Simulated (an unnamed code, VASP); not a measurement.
BaTiO3 in VASP and in the unnamed code

INCAR

```
PREC = Accurate
ENCUT = 520
EDIFF = 1E-6
ISMEAR = 0
SIGMA = 0.05
LREAL = F
LASPH = T
NELM = 150
ALGO = Normal
ISIF = 2
LWAVE = F
LCHARG = T
LMAXMIX = 4
LDAU = T
LDAUTYPE = 2
LDAUL = -1 2 -1
LDAUU = 0 4 0
LDAUJ = 0 0 0
LDAUPRINT = 1
GGA = PE
LELF = T
LVHAR = T
NBANDS = 28
```

KPOINTS

```
regular mesh
0
Gamma
  6 6 6
```

Contents of POSCAR:

```
BaTiO3
1.0
    2.9461832477      1.7009796911      2.3812443820
   -2.9461832477      1.7009796911      2.3812443820
    0.0000000000     -3.4019593823      2.3812443820
Ba Ti O
1 1 3
Direct
    0.0026800181      0.0026800181      0.0026800181
    0.5127992509      0.5127992509      0.5127992509
    0.4903227049      0.4903227049      0.9825753212
    0.4903227049      0.9825753212      0.4903227049
    0.9825753212      0.4903227049      0.4903227049
```

Input for the unnamed code:

```yaml
crystal:
  lattice:
    - [2.9461832477, 1.7009796911, 2.381244382]
    - [-2.9461832477, 1.7009796911, 2.381244382]
    - [0.0, -3.4019593823, 2.381244382]
  atoms:
    - { symbol: Ba, position: [0.0026800181, 0.0026800181, 0.0026800181] }
    - { symbol: Ti, position: [0.5127992509, 0.5127992509, 0.5127992509] }
    - { symbol: O, position: [0.4903227049, 0.4903227049, 0.9825753212] }
    - { symbol: O, position: [0.4903227049, 0.9825753212, 0.4903227049] }
    - { symbol: O, position: [0.9825753212, 0.4903227049, 0.4903227049] }
basis:
  ecutwfc: 420
kpoints:
  mp_grid: { grid: [6, 6, 6] }
hamiltonian:
  xc: pbe
  hubbard: { sites: [{ species: Ti, l: d, u_eff: 4.0 }] }
scf:
  occupations: { method: gaussian, width: 0.05 }
output:
  forces: true
  stress: true
  eigenvalues: true
```

Change from the starting cell: strain +0.030 along x and y, +0.015 along z, atoms carried along.

Alike in both runs: task single point; functional PBE; k mesh 6 × 6 × 6; occupations gaussian, width 0.05 eV; no spin polarisation; Hubbard terms Ti d U = 4.0 eV.

|  | VASP | unnamed code |
| --- | --- | --- |
| version | VASP 6.6.1 | unnamed code |
| potentials or method | VASP PAW PBE potentials, release 64 (Ba_sv, Ti_sv, O) | scalar-relativistic, plane waves, PAW |
| plane-wave cutoff (eV) | 520 | 420 |
| valence electrons in the cell | 40 | 40 |

The unnamed code gave:

```
gap on the k mesh at the Fermi level (eV)                     : 2.41
least direct gap on the mesh (eV)                             : 2.85
pressure (GPa)                                                : -9.9
traceless stress, the component that is largest in VASP (GPa) : 2.26
rms of the force components (eV/Å)                            : 0.252
```

Problem. Estimate VASP's values.

Solution. gap on the k mesh at the Fermi level (eV): 2.40; least direct gap on the mesh (eV): 2.87; pressure (GPa): -7.3; traceless stress, the component that is largest in VASP (GPa): 2.04; rms of the force components (eV/Å): 0.066.

The programs project onto different local orbitals, so the same U acts differently, and such runs can settle in different states. Atom by atom the forces differ by 0.196 eV/Å (rms over components).

Spin-orbit coupling is off throughout.

Cost of the runs:

|  | VASP | unnamed code |
| --- | --- | --- |
| wall time | not given | 5.4 s |
| run on | 1 core | 2 threads |
| processor | Intel Xeon 6975P-C (Granite Rapids) | Arm Neoverse V1 |
| launch command | `mpirun -np 1 vasp_std > vasp.out` | `dft run input.yaml --threads 2 --pin off --max-ram 5120MiB --backend cpu --events-out ev --progress --plain --runs-dir out` |

Each time is that of a single run on a host shared with other jobs, which can slow it. A run may also have computed things that aren't shown. The unnamed code was a development build.
